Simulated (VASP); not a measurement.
Crystal: Rh.

```xyz
1
Lattice="0.0000 1.9030 1.9030 1.9030 0.0000 1.9030 1.9030 1.9030 0.0000" Properties=species:S:1:pos:R:3 pbc="T T T"
Rh    0.0000    0.0000    0.0000
```

| Quantity | Value |
| --- | --- |
| Program | VASP 6.6.1 |
| Task | relaxation of cell and atoms |
| Functional | PBE |
| Potentials or basis | VASP PAW PBE potentials, release 64 (Rh_pv) |
| Cutoff | 500 eV |
| k mesh | 17 × 17 × 17 |
| Occupations | fermi-dirac, width 1 eV |
| Spin | no spin polarisation |

At the start: pressure 30.9 GPa; volume 13.78 Å³/atom.

**Question.** How do energy, volume and symmetry change on relaxing?

**Answer.** Over 19 steps the energy falls by 181.4 meV/atom and the volume is 15.99 Å³/atom (+16.0 %); space group Fm-3m (No. 225, to 0.1 Å) before and after.

Step by step:
| step | energy change (eV) | largest force (eV/Å) | pressure (GPa) | volume (Å³) |
| --- | --- | --- | --- | --- |
| 1 | 0.0000 | 0.0000 | 30.90 | 13.78 |
| 2 | 0.0653 | 0.0000 | -16.44 | 19.79 |
| 3 | -0.1810 | 0.0000 | -1.02 | 16.11 |
| 4 | -0.1814 | 0.0000 | -0.25 | 16.02 |
| 5 | -0.1814 | 0.0000 | 0.15 | 15.97 |
| 6 | -0.1814 | 0.0000 | 0.15 | 15.97 |
| 7 | -0.1814 | 0.0000 | 0.15 | 15.97 |
| 8 | -0.1814 | 0.0000 | 0.15 | 15.97 |
| 9 | -0.1814 | 0.0000 | 0.15 | 15.97 |
| 10 | -0.1814 | 0.0000 | 0.15 | 15.97 |
| 11 | -0.1814 | 0.0000 | 0.15 | 15.97 |
| 12 | -0.1814 | 0.0000 | 0.15 | 15.97 |
| 13 | -0.1814 | 0.0000 | 0.15 | 15.97 |
| 14 | -0.1814 | 0.0000 | 0.14 | 15.97 |
| 15 | -0.1814 | 0.0000 | 0.14 | 15.98 |
| 16 | -0.1814 | 0.0000 | 0.13 | 15.98 |
| 17 | -0.1814 | 0.0000 | 0.12 | 15.98 |
| 18 | -0.1814 | 0.0000 | 0.10 | 15.98 |
| 19 | -0.1814 | 0.0000 | 0.05 | 15.99 |

Final structure:
```yaml
crystal:
  lattice:
    - [0.00000, 1.99941, 1.99941]
    - [1.99941, 0.00000, 1.99941]
    - [1.99941, 1.99941, 0.00000]
  atoms:
    - { symbol: Rh, position: [0.00000, 0.00000, 0.00000] }
```

Caveat: the volume moved by over 15 % at a fixed basis, so the end points are rough; so wide a smearing shifts energies and pressures.

Run time: the PBE cell relaxation behind this needed 4.8 min of wall time on one MPI rank of Intel Xeon 8259CL. Launch command: `mpirun -np 1 vasp_std > vasp.out`. The host was shared with other jobs.
